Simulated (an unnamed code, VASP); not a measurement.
## TaBe: VASP beside the unnamed code

```
Ta Be
1.0
     2.81416   -3.45556    0.00000
     2.81416    3.45556    0.00000
     0.00000    0.00000    2.76519
Ta Be
2 2
Direct
  0.27169 0.72831 0.00000
  0.72831 0.27169 0.00000
  0.79548 0.79548 0.50000
  0.20452 0.20452 0.50000
```

Change from the starting cell: the structure that the rattled caesium chloride type (Pm-3m, No. 221) fell into.

Alike in both runs: functional PBE; k mesh 10 × 10 × 16; occupations gaussian, width 0.1 eV; no spin polarisation.

The unnamed code relaxed the structure, and its values are those at the end. VASP's run is a single point on that final structure, the one shown.

|  | VASP | unnamed code |
| --- | --- | --- |
| version | VASP 6.6.1 | unnamed code |
| potentials or method | VASP PAW PBE potentials, release 64 (Ta_pv, Be) | scalar-relativistic, plane waves, PAW |
| plane-wave cutoff (eV) | 520 | 420 |
| valence electrons in the cell | 26 | 30 |

```csv
,VASP,unnamed code,unnamed code less VASP
gap on the k mesh at the Fermi level (eV),none,none,-
pressure (GPa),0.1,0.0,-0.14
```

A gap of «none» marks a metal or a gap that the smearing closes. The functional is the same, so the differences come from potentials, cutoffs and numerics. VASP's potentials hold 26 valence electrons a cell and the unnamed code's 30, so a difference there can come from the potentials and not from the codes.

Spin-orbit coupling is off throughout.

Cost of the runs:

|  | VASP | unnamed code |
| --- | --- | --- |
| wall time | not given | 101 s |
| run on | 1 core | 1 thread |
| processor | virtual AMD Turin | Arm Neoverse V2 |
| launch command | `mpirun -np 1 vasp_std > vasp.out` | `dft run input.yaml --threads 1 --pin off --max-ram 2560MiB --backend cpu --events-out ev --progress --plain --runs-dir out` |

Each run was timed once on a host shared with other jobs, which can slow it. The unnamed code's time covers its whole relaxation, of 7 steps. The unnamed code was a development build. These times show the scale of the cost.
